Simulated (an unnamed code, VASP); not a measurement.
Two plane-wave programs on CdS3

```
Cd S
1.0
     6.58564    0.00000    0.00000
    -3.29282    5.70333    0.00000
     0.00000    0.00000    5.53936
Cd S
2 6
Cartesian
  0.0000 3.8022 4.1545
  3.2928 1.9011 1.3848
  0.0000 2.5387 1.3848
  1.0942 4.4340 1.3848
  -1.0942 4.4340 1.3848
  3.2928 3.1646 4.1545
  2.1986 1.2694 4.1545
  4.3871 1.2694 4.1545
```

Change from the starting cell: species swapped into the Ce3Ga type (P6_3/mmc, No. 194).

Alike in both runs: task relaxation of cell and atoms; functional PBE; k mesh 6 × 6 × 8; occupations gaussian, width 0.1 eV; no spin polarisation.

|  | VASP | unnamed code |
| --- | --- | --- |
| version | VASP 6.6.1 | unnamed code |
| potentials or method | VASP PAW PBE potentials, release 64 (Cd, S) | scalar-relativistic, plane waves, PAW |
| plane-wave cutoff (eV) | 500 | 420 |
| valence electrons in the cell | 60 | 76 |

The unnamed code gave:

* gap on the k mesh at the Fermi level, each at its own relaxed structure (eV): 0.94
* relaxed volume (Å³/atom): 35.05
* relaxed length of the cell vector where the two differ most in proportion (Å): 6.730

Problem. What did VASP give for the same quantities?

Solution. gap on the k mesh at the Fermi level, each at its own relaxed structure (eV): 0.91; relaxed volume (Å³/atom): 34.38; relaxed length of the cell vector where the two differ most in proportion (Å): 6.656.

VASP's potentials hold 60 valence electrons a cell and the unnamed code's 76, so a difference there can come from the potentials and not from the codes.

Noted on VASP's run: the volume moved by over 15 %.

Run times:

|  | VASP | unnamed code |
| --- | --- | --- |
| wall time | not given | 11 min |
| run on | 1 core | 1 thread |
| processor | Intel Xeon 6975P-C (Granite Rapids) | Arm Neoverse N1 |
| launch command | `mpirun -np 1 vasp_std > vasp.out` | `dft run input.yaml --threads 1 --pin off --max-ram 2560MiB --backend cpu --events-out ev --progress --plain --runs-dir out` |

Each time is that of a single run on a shared host, so it is rough. The unnamed code's time covers its whole relaxation, of 15 steps. The unnamed code was a development build. These times show the scale of the cost.
